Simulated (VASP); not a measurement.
Here is a VASP 6.6.1 calculation.

INCAR

```
SYSTEM = Sc2Al3As3
  PREC = Accurate
  ENCUT = 500
  EDIFF = 1E-6
  ISMEAR = 0
  SIGMA = 0.2
  LREAL = .FALSE.
  LASPH = .TRUE.
  NELM = 120
  ALGO = Normal
  ISIF = 2
  LWAVE = .FALSE.
  LCHARG = .FALSE.
  GGA = PE
  NBANDS = 33
  GGA_COMPAT = .FALSE.
```

File KPOINTS:

```
Automatic mesh
0
G
  4 4 2
  0 0 0
```

POSCAR

```
Sc2Al3As3
1.0
    4.1433527210      0.0000000000      0.0000000000
    0.0000000000      4.1433527210      0.0000000000
    0.0000000000      0.0000000000      8.5092192744
Sc Al As
2 3 3
Direct
    0.5000000000      0.0000000000      0.7403981773
    0.0000000000      0.5000000000      0.2596018227
    0.0000000000      0.5000000000      0.7668979891
    0.5000000000      0.0000000000      0.2331020109
    0.5000000000      0.5000000000      0.0000000000
    0.0000000000      0.0000000000      0.5000000000
    0.0000000000      0.0000000000      0.0000000000
    0.5000000000      0.5000000000      0.5000000000
```

Potentials or basis: VASP PAW PBE potentials, release 64 (Sc_sv, Al, As).

Command:

```console
$ cat potpaw_PBE.64/Sc_sv/POTCAR potpaw_PBE.64/Al/POTCAR potpaw_PBE.64/As/POTCAR > POTCAR
$ mpirun -np 1 vasp_std > vasp.out
```

Question: What does it give for the largest force?

Answer: 0.013 eV/Å.

Question: What does it give for the band gap on the k mesh?

Answer: Zero (bands 23 and 24 overlap by 1.64 eV).

Stress tensor (GPa, compression positive):
```
0.04 0.00 0.00
0.00 0.04 0.00
0.00 0.00 0.15
```

Caveat: the k points lie up to 0.38 Å⁻¹ apart, too coarse for converged energies and pressures of a metal.

Time and hardware: the PBE single point behind this (8 atoms in its input) needed 72 s of wall time on one MPI rank of Intel Xeon 8481C. The host was shared with other jobs, which can slow a run.
